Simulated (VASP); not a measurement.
Input of a VASP 6.6.1 run:

File INCAR:

```
PREC = Accurate ; ENCUT = 500
EDIFF = 1E-6 ; ISMEAR = 1
SIGMA = 0.05 ; LREAL = False
LASPH = True ; NELM = 120
ALGO = Normal ; ISIF = 2
LWAVE = False ; LCHARG = False
NBANDS = 21 ; GGA_COMPAT = False
```

Contents of KPOINTS:

```
Automatic mesh
0
Gamma
  5 5 8
```

POSCAR

```
K2Pd
1.0
    5.5904953543      0.0000000000      0.0000000000
    0.0000000000      5.5904953543      0.0000000000
    0.0000000000      0.0000000000      3.6157786302
K Pd
2 1
Direct
    0.0000000000      0.5000000000      0.5000000000
    0.5000000000      0.0000000000      0.5000000000
    0.0000000000      0.0000000000      0.0000000000
```

Potentials or basis: VASP PAW LDA potentials, release 64 (K_sv, Pd).

The run is started by

```bash
$ cat potpaw_LDA.64/K_sv/POTCAR potpaw_LDA.64/Pd/POTCAR > POTCAR
$ mpirun -np 1 vasp_std > vasp.out
```

Q: Predict the band gap on the k mesh.

A: Zero (bands 14 and 15 overlap by 1.17 eV).

Q: Predict the pressure.

A: -1.6 GPa.

Stress tensor (GPa, compression positive):
```
-1.46  0.00  0.00
 0.00 -1.46  0.00
 0.00  0.00 -1.89
```

Timing: the LDA single point behind this (3 atoms in its input) needed 34 s (wall time) on one MPI rank of Intel Xeon 8481C. The host was shared, so the time is rough.
